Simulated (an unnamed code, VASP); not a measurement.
# Two plane-wave programs on WSO

Contents of INCAR:

```
SYSTEM = WSO
ALGO = Normal ; DIPOL = 0.5 0.5 0.298
EDIFF = 1E-6 ; ENCUT = 520
GGA = PE ; IDIPOL = 3
ISIF = 2 ; ISMEAR = 0
LASPH = .TRUE. ; LCHARG = .FALSE.
LDIPOL = .TRUE. ; LREAL = .FALSE.
LWAVE = .FALSE. ; NBANDS = 20
NELM = 100 ; PREC = Accurate
SIGMA = 0.01
```

Contents of KPOINTS:

```
k-points
0
G
  9 9 1
  0 0 0
```

Contents of POSCAR:

```
WSO
1.0
    2.9920703912      0.0000000000      0.0000000000
   -1.4960351956      2.5912089687      0.0000000000
    0.0000000000      0.0000000000     30.2124244000
W O S
1 1 1
Direct
    0.3333333333      0.6666666667      0.3030705986
    0.6666666667      0.3333333333      0.3412662347
    0.6666666667      0.3333333333      0.2493352415
```

Input for the unnamed code:

```yaml
crystal:
  lattice:
    - [2.9920703912, 0.0, 0.0]
    - [-1.4960351956, 2.5912089687, 0.0]
    - [0.0, 0.0, 30.2124244]
  atoms:
    - { symbol: W, position: [0.3333333333, 0.6666666667, 0.3030705986] }
    - { symbol: O, position: [0.6666666667, 0.3333333333, 0.3412662347] }
    - { symbol: S, position: [0.6666666667, 0.3333333333, 0.2493352415] }
  periodic: [true, true, false]
kpoints:
  mp_grid: { grid: [9, 9, 1] }
hamiltonian:
  xc: pbe
scf:
  occupations: { method: fixed }
output:
  optics:
    e_range: [0, 13]
    de: 0.05
    sigma: 0.1
    bands: { spectra_wanted_up_to: 13 }
  write_density: true
  write_potential: true
  elf: true
  volumetric_format: npy
```

Alike in both runs: task single point; functional PBE; k mesh 9 × 9 × 1; no spin polarisation.

|  | VASP | unnamed code |
| --- | --- | --- |
| version | VASP 6.6.1 | unnamed code |
| potentials or method | VASP PAW PBE potentials, release 64 (W_sv, O, S) | plane waves, PAW |
| plane-wave cutoff (eV) | 520 | 420 |
| occupations | gaussian, width 0.01 eV | fixed |
| valence electrons in the cell | 26 | 26 |

|  | VASP | unnamed code | unnamed code less VASP |
| --- | --- | --- | --- |
| gap on the k mesh at the Fermi level (eV) | 1.54 | 1.55 | +0.003 |

The unnamed code's warnings: xc potential rough in thin density.

Spin-orbit coupling is off throughout.

Run times:

|  | unnamed code | VASP |
| --- | --- | --- |
| wall time | 21 s | not given |
| run on | 2 threads | 1 core |
| processor | AMD EPYC 7R13 (Zen 3) | Intel Xeon 8259CL |
| launch command | `dft run input.yaml --threads 2 --pin off --max-ram 20275MiB --backend cpu --events-out ev --progress --plain --runs-dir out` | `mpirun -np 1 vasp_std > vasp.out` |

Each run was timed once on a host shared with other jobs, which can slow it. A time includes anything else that the run computed. The unnamed code was a development build. These times show the scale of the cost.
